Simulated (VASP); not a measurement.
A run of VASP 6.6.1 is set up as follows.

The input POSCAR:

```
BiTe
1.0
    0.0000000000      3.2920779241      3.2920779241
    3.2920779241      0.0000000000      3.2920779241
    3.2920779241      3.2920779241      0.0000000000
Bi Te
1 1
Direct
    0.0000000000      0.0000000000      0.0000000000
    0.7500000000      0.7500000000      0.7500000000
```

File INCAR.step1:

```
SYSTEM = BiTe
ALGO = Normal
EDIFF = 1E-4
ENCUT = 520
GGA = PE
ISMEAR = 0
LASPH = .TRUE.
LCHARG = .FALSE.
LREAL = .FALSE.
LWAVE = .TRUE.
NBANDS = 18
NELM = 60
PREC = Accurate
SIGMA = 0.1
```

Contents of INCAR.step2:

```
SYSTEM = BiTe
ALGO = Normal
EDIFF = 1E-6
ENCUT = 520
ISIF = 2
ISMEAR = 0
ISTART = 1
LASPH = .TRUE.
LCHARG = .TRUE.
LELF = .TRUE.
LMIXTAU = .TRUE.
LREAL = .FALSE.
LVHAR = .TRUE.
LWAVE = .FALSE.
METAGGA = R2SCAN
NBANDS = 18
NELM = 60
PREC = Accurate
SIGMA = 0.1
```

File KPOINTS:

```
k-points
0
G
  6 6 6
  0 0 0
```

Potentials or basis: VASP PAW PBE potentials, release 64 (Bi_d, Te).

The run is started by

```bash
$ cat potpaw_PBE.64/Bi_d/POTCAR potpaw_PBE.64/Te/POTCAR > POTCAR
$ cp INCAR.step1 INCAR
$ mpirun -np 1 vasp_std > vasp.out
$ cp INCAR.step2 INCAR
$ mpirun -np 1 vasp_std > vasp.out
```

Question: Estimate the pressure.

Answer: 14.8 GPa.

Question: Predict the band gap on the k mesh.

Answer: Zero (an odd number of electrons rules out a gap without spin polarisation).

Caveat: the cell stands under pressure; the PAW data sets were made with another functional, which shifts forces and pressure a little; spin-orbit coupling is left out, which moves the levels of the heavy elements; an odd number of electrons without spin polarisation forces a metal; a magnetic or distorted state may lie lower.

Time and hardware: a run of the r2SCAN single point behind this (2 atoms in its input) took 57 s on one MPI rank of AMD EPYC 9R45 (Zen 5). The host was shared with other jobs.
